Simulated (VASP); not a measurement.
# Fe (Im-3m) in VASP: further runs

The runs below take Fe through single point, with RPBE.

Program: VASP 6.6.1. These are calculated values, not measurements. Logs are shortened: lines on timing, memory, paths and dates and some standing lists are left out, and cuts for length are marked.

### Step 1. The cell of the first run

The structure is cubic, space group Im-3m (No. 229). The conventional cell has a = 2.666 Å, b = 2.666 Å, c = 2.666 Å, α = 90.00°, β = 90.00°, γ = 90.00°. Fe (site symmetry m-3m) has 14 Fe at 2.31 to 2.67 Å within 3.1 Å.

### Step 2. Single point, RPBE (9.48 Å³/atom)

INCAR reads:

```
SYSTEM = Fe
  PREC = Accurate
  ENCUT = 600
  EDIFF = 1E-6
  ISMEAR = -1
  SIGMA = 0.1
  LREAL = .False.
  LASPH = .True.
  NELM = 120
  ALGO = Normal
  ISIF = 2
  LWAVE = .False.
  LCHARG = .False.
  GGA = RP
  NBANDS = 10
  GGA_COMPAT = .False.
```

KPOINTS reads:

```
regular mesh
0
Gamma
  26 26 26
  0 0 0
```

POSCAR reads:

```
Fe
1.0
   -1.3330751214      1.3330751214      1.3330751214
    1.3330751214     -1.3330751214      1.3330751214
    1.3330751214      1.3330751214     -1.3330751214
Fe
1
Direct
    0.0000000000      0.0000000000      0.0000000000
```

Potentials or basis: VASP PAW PBE potentials, release 64 (Fe).

Command:

```console
> cat potpaw_PBE.64/Fe/POTCAR > POTCAR
> mpirun -np 1 vasp_std > vasp.out
```

OUTCAR:

```text
SYSTEM = Fe
   PREC = Accurate
   ENCUT = 600
   EDIFF = 1E-6
   ISMEAR = -1
   LREAL = .False.
   LASPH = .True.
   NELM = 120
   ISIF = 2
   GGA = RP

 ion  position               nearest neighbor table
   1  0.000  0.000  0.000-

  LATTYP: Found a body centered cubic cell.
 ALAT       =     2.6661502428

  Lattice vectors:

 A1 = (  -1.3330751214,   1.3330751214,   1.3330751214)
 A2 = (   1.3330751214,  -1.3330751214,   1.3330751214)
 A3 = (   1.3330751214,   1.3330751214,  -1.3330751214)

Analysis of symmetry for initial positions (statically):
=====================================================================
 Subroutine PRICEL returns:
 Original cell was already a primitive cell.

 Routine SETGRP: Setting up the symmetry group for a
 body centered cubic supercell.

 Subroutine GETGRP returns: Found 48 space group operations
 (whereof 48 operations were pure point group operations)
 out of a pool of 48 trial point group operations.

The static configuration has the point symmetry O_h .

Analysis of symmetry for dynamics (positions and initial velocities):
=====================================================================
 Subroutine PRICEL returns:
 Original cell was already a primitive cell.

 Routine SETGRP: Setting up the symmetry group for a
 body centered cubic supercell.

 Subroutine GETGRP returns: Found 48 space group operations
 (whereof 48 operations were pure point group operations)
 out of a pool of 48 trial point group operations.

The dynamic configuration has the point symmetry O_h .

 Subroutine INISYM returns: Found 48 space group operations
 (whereof 48 operations are pure point group operations),
 and found     1 'primitive' translations

----------------------------------------------------------------------------------------

                                     Primitive cell

  volume of cell :       9.4760

  direct lattice vectors                    reciprocal lattice vectors
    -1.333075121  1.333075121  1.333075121     0.000000000  0.375072636  0.375072636
     1.333075121 -1.333075121  1.333075121     0.375072636  0.000000000  0.375072636
     1.333075121  1.333075121 -1.333075121     0.375072636  0.375072636  0.000000000

  length of vectors
     2.308953841  2.308953841  2.308953841     0.530432809  0.530432809  0.530432809

  position of ions in fractional coordinates (direct lattice)
     0.000000000  0.000000000  0.000000000

  ion indices of the primitive-cell ions
   primitive index   ion index
                 1           1

----------------------------------------------------------------------------------------

 KPOINTS: regular mesh

Automatic generation of k-mesh.
 Grid dimensions read from file:
 generate k-points for:   26   26   26

 Generating k-lattice:

  Cartesian coordinates                     Fractional coordinates (reciprocal lattice)
     0.000000000  0.014425871  0.014425871     0.038461538  0.000000000  0.000000000
     0.014425871  0.000000000  0.014425871     0.000000000  0.038461538  0.000000000
     0.014425871  0.014425871  0.000000000     0.000000000  0.000000000  0.038461538

  Length of vectors
     0.020401262  0.020401262  0.020401262

  Shift w.r.t. Gamma in fractional coordinates (k-lattice)
     0.000000000  0.000000000  0.000000000

 Subroutine IBZKPT returns following result:
 ===========================================

 Found    511 irreducible k-points:

 Following reciprocal coordinates:
            Coordinates               Weight
  0.000000  0.000000  0.000000      1.000000
  0.038462  0.000000  0.000000     12.000000
  0.076923  0.000000  0.000000     12.000000
  0.115385  0.000000  0.000000     12.000000
  0.153846  0.000000  0.000000     12.000000
  0.192308  0.000000  0.000000     12.000000
[... 16 lines left out ...]
  0.346154  0.038462  0.000000     48.000000
  0.384615  0.038462  0.000000     48.000000
 [... further k-points ...]
   k-points           NKPTS =    511   k-points in BZ     NKDIM =    511   number of bands    NBANDS=     10
   number of dos      NEDOS =    301   number of ions     NIONS =      1
   total plane-waves  NPLWV =   5832
   dimension x,y,z NGX =    18 NGY =   18 NGZ =   18
   dimension x,y,z NGXF=    36 NGYF=   36 NGZF=   36
   ions per type =               1
   NGX,Y,Z   is equivalent  to a cutoff of  12.96, 12.96, 12.96 a.u.
   NGXF,Y,Z  is equivalent  to a cutoff of  25.92, 25.92, 25.92 a.u.
 SYSTEM =  Fe
   PREC   = accura    normal or accurate (medium, high low for compatibility)
   ISTART =      0    job   : 0-new  1-cont  2-samecut
   ICHARG =      2    charge: 1-file 2-atom 10-const
   ISPIN  =      1    spin polarized calculation?
   LNONCOLLINEAR =      F non collinear calculations
   LSORBIT =      F    spin-orbit coupling
   LASPH  =      T    aspherical Exc in radial PAW
   ENCUT  =  600.0 eV  44.10 Ry    6.64 a.u.   4.61  4.61  4.61*2*pi/ulx,y,z
   NELM   =    120;   NELMIN=  2; NELMDL= -5     # of ELM steps
   EDIFF  = 0.1E-05   stopping-criterion for ELM
   LREAL  =      F    real-space projection
   EDIFFG = 0.1E-04   stopping-criterion for IOM
   NSW    =      0    number of steps for IOM
   IBRION =     -1    ionic relax: 0-MD 1-quasi-New 2-CG
   NFREE  =      0    steps in history (QN), initial steepest desc. (CG)
   ISIF   =      2    stress and relaxation
   ISYM   =      2    0-nonsym 1-usesym 2-fastsym
   POTIM  = 0.5000    time-step for ionic-motion
   TEBEG  =    0.0;   TEEND  =   0.0 temperature during run
   PSTRESS=    0.0 pullay stress
   NELECT =       8.0000    total number of electrons
   NUPDOWN=      -1.0000    fix difference up-down
   EMIN   =  10.00;   EMAX   =-10.00  energy-range for DOS
   EFERMI =   0.00;   METHOD = LEGACY
   ISMEAR =    -1;   SIGMA  =   0.10  broadening in eV -4-tet -1-fermi 0-gaus
   EFERMI_NEDOS =   21; number of points for ismear=-14 and -15
   IALGO  =     38    algorithm
   IMIX   =      4    mixing-type and parameters
     AMIX     =   0.40;   BMIX     =  1.00
     AMIX_MAG =   1.60;   BMIX_MAG =  1.00
  volume/ion in A,a.u.               =       9.48        63.95
  Fermi-wavevector in a.u.,A,eV,Ry     =   1.547261  2.923899 32.572567  2.394016
  Thomas-Fermi vector in A             =   2.652380
   LORBIT       =      0    0 simple, 1 ext, 2 COOP (PROOUT), +10 PAW based schemes
   GGA     = RP    functional components
   LHFCALC =     F    Hartree Fock is set to
   AEXX    =    0.0000 exact exchange contribution
   IVDW    =     0    specifies the selected vdW correction
   LEPSILON=     F    determine dielectric tensor
   LRPA    =     F    only Hartree local field effects (RPA)
 non-spin polarized calculation
  energy-cutoff  :      600.00
  volume of cell :        9.48
 maximum number of plane-waves:       329
   NGX =  9   NGY =  9   NGZ =  9

 number of electron       8.0000009 magnetization

 Free energy of the ion-electron system (eV)
  ---------------------------------------------------
  ext. energy  EPLUGINS =         0.00000000
  ---------------------------------------------------
  free energy    TOTEN  =        -7.11888311 eV

  energy without entropy =       -7.02660672  energy(sigma->0) =       -7.07274492

 E-fermi :   8.0558     XC(G=0): -14.1378

 val. band max:        8.0553938480   @ k =   0.1923   0.0000   0.0000
 cond. band min:       8.0563659469   @ k =   0.1538   0.0769   0.0385
 fundamental gap:      0.0009720988
 Fermi energy:         8.0558094650

 k-point     1 :       0.0000    0.0000    0.0000
  band No.  band energies     occupation
      1      -1.4501      2.00000
      2       5.9906      2.00000
      3       5.9906      2.00000
      4       5.9906      2.00000
      5       7.9967      1.28711
      6       7.9967      1.28710
      7      34.6949      0.00000
      8      34.6949      0.00000
      9      34.6949      0.00000
     10      41.2541      0.00000

 k-point     2 :       0.0385    0.0000    0.0000
  band No.  band energies     occupation
      1      -1.3787      2.00000
      2       5.9665      2.00000
      3       5.9880      2.00000
      4       6.0347      2.00000
      5       7.9702      1.40388
      6       7.9986      1.27842
      7      34.3372      0.00000
      8      34.6311      0.00000
      9      34.6916      0.00000
     10      41.0510      0.00000

 k-point     3 :       0.0769    0.0000    0.0000
  band No.  band energies     occupation
      1      -1.1668      2.00000
      2       5.8959      2.00000
      3       5.9769      2.00000
      4       6.1657      2.00000
      5       7.8985      1.65658
      6       8.0046      1.25066
      7      33.3985      0.00000
      8      34.4094      0.00000
      9      34.6821      0.00000
     10      40.6749      0.00000

 k-point     4 :       0.1154    0.0000    0.0000
  band No.  band energies     occupation
      1      -0.8220      2.00000
      2       5.7842      2.00000
      3       5.9489      2.00000
      4       6.3789      2.00000
      5       7.8042      1.85055
      6       8.0154      1.19925
      7      32.0912      0.00000
      8      33.9724      0.00000
      9      34.6680      0.00000
     10      40.4763      0.00000
[... 222 lines left out ...]
 k-point    22 :       0.3077    0.0385   -0.0000
  band No.  band energies     occupation
      1       2.1657      2.00000
      2       4.8620      2.00000
      3       6.0521      2.00000
      4       7.7988      1.85786
      5       8.2148      0.33874
      6       8.5841      0.01010
      7      22.6703      0.00000
      8      29.3469      0.00000
      9      33.4200      0.00000
     10      35.0994      0.00000

 k-point    23 :       0.3462    0.0385    0.0000
  band No.  band energies     occupation
      1       2.4106      2.00000
      2       4.7215      2.00000
      3       6.5463      2.00000
      4       7.8892      1.68206
      5       8.2699      0.21041
      6       9.0062      0.00015
      7      21.0303      0.00000
      8      28.7378      0.00000
      9      32.6352      0.00000
     10      34.9922      0.00000

 k-point    24 :       0.3846    0.0385    0.0000
  band No.  band energies     occupation
      1       2.5086      2.00000
      2       4.6101      2.00000
      3       7.1458      1.99978
      4       7.9691      1.40845
      5       8.3513      0.09898
      6       9.3819      0.00000
      7      19.5767      0.00000
      8      28.2611      0.00000
      9      31.9802      0.00000
     10      34.9386      0.00000

 [... further k-points ...]

------------------------ aborting loop because EDIFF is reached ----------------------------------------

  FORCE on cell =-STRESS in cart. coord.  units (eV):
  Direction    XX          YY          ZZ          XY          YZ          ZX
  --------------------------------------------------------------------------------------
  -------------------------------------------------------------------------------------
  Total        2.4395879      2.4395879      2.4395879      0.0000000     -0.0000000      0.0000000
  in kB      412.4802814    412.4802814    412.4802814      0.0000000     -0.0000000      0.0000000
  external PRESSURE =     412.4802814 kB  Pullay stress =       0.0000000 kB

 VOLUME and BASIS-vectors are now :
 -----------------------------------------------------------------------------
  energy-cutoff  :      600.00
  volume of cell :        9.48
      direct lattice vectors                 reciprocal lattice vectors
    -1.333075121  1.333075121  1.333075121     0.000000000  0.375072636  0.375072636
     1.333075121 -1.333075121  1.333075121     0.375072636  0.000000000  0.375072636
     1.333075121  1.333075121 -1.333075121     0.375072636  0.375072636  0.000000000

 POSITION                                       TOTAL-FORCE (eV/Angst)
 -----------------------------------------------------------------------------------
      0.00000      0.00000      0.00000         0.000000     -0.000000      0.000000
 -----------------------------------------------------------------------------------
    total drift:                                0.000000      0.000000      0.000000

  FREE ENERGIE OF THE ION-ELECTRON SYSTEM (eV)
  ---------------------------------------------------
  free  energy   TOTEN  =        -7.1188831102 eV

  energy  without entropy=       -7.0266067230  energy(sigma->0) =       -7.07274492
```

Run time: 52 s. Hardware: 1 thread of Intel Xeon 8481C, shared host; peak memory 0.17 GiB.

What came out:

* Free energy: -7.1189 eV
* Pressure: 41.2 GPa
* Band gap on the k mesh: zero (bands 4 and 5 overlap by 2.49 eV)

Caveat: the cell stands under pressure; the PAW data sets were made with another functional, which shifts forces and pressure a little; the run has no spin polarisation.

### Step 3. Single point, RPBE (10.77 Å³/atom)

This run uses another cell than the first one, of 10.77 Å³/atom.

INCAR reads:

```
SYSTEM = Fe
  ALGO = Normal
  EDIFF = 1E-6
  ENCUT = 600
  GGA = RP
  GGA_COMPAT = .FALSE.
  ISIF = 2
  ISMEAR = -1
  LASPH = .TRUE.
  LCHARG = .TRUE.
  LELF = .TRUE.
  LREAL = .FALSE.
  LVHAR = .TRUE.
  LWAVE = .FALSE.
  NBANDS = 10
  NELM = 120
  PREC = Accurate
  SIGMA = 0.1
```

KPOINTS reads:

```
k-points
0
G
  26 26 26
  0 0 0
```

POSCAR reads:

```
Fe
1.0
   -1.3911065625      1.3911065625      1.3911065625
    1.3911065625     -1.3911065625      1.3911065625
    1.3911065625      1.3911065625     -1.3911065625
Fe
1
Direct
    0.0000000000      0.0000000000      0.0000000000
```

Potentials or basis: VASP PAW PBE potentials, release 64 (Fe).

Command:

```console
> cat potpaw_PBE.64/Fe/POTCAR > POTCAR
> mpirun -np 1 vasp_std > vasp.out
```

Wall time 33 s (1 thread of Intel Xeon 8481C, shared host); peak memory 0.18 GiB.

It converged, with:

```yaml
Free_energy: -7.2645 eV
Pressure: -0.4 GPa
Band_gap_on_the_k_mesh: zero (bands 4 and 5 overlap by 2.02 eV)
```

Levels at points of the mesh, in eV from the Fermi level:
```
           k point  band 1  band 2  band 3  band 4  band 5  band 6  band 7  band 8
(0.00, 0.00, 0.00)   -8.73   -1.72   -1.72   -1.72   -0.04   -0.04   25.35   25.35
(0.50, 0.00, 0.00)   -4.74   -2.97   -0.06    0.20    0.48    1.30    8.33   18.76
(0.50, 0.50, 0.50)   -4.48   -4.48    0.99    0.99    0.99   10.41   10.41   10.41
```

Caveat: the PAW data sets were made with another functional, which shifts forces and pressure a little; the run has no spin polarisation.

[end of part 1 of 2]
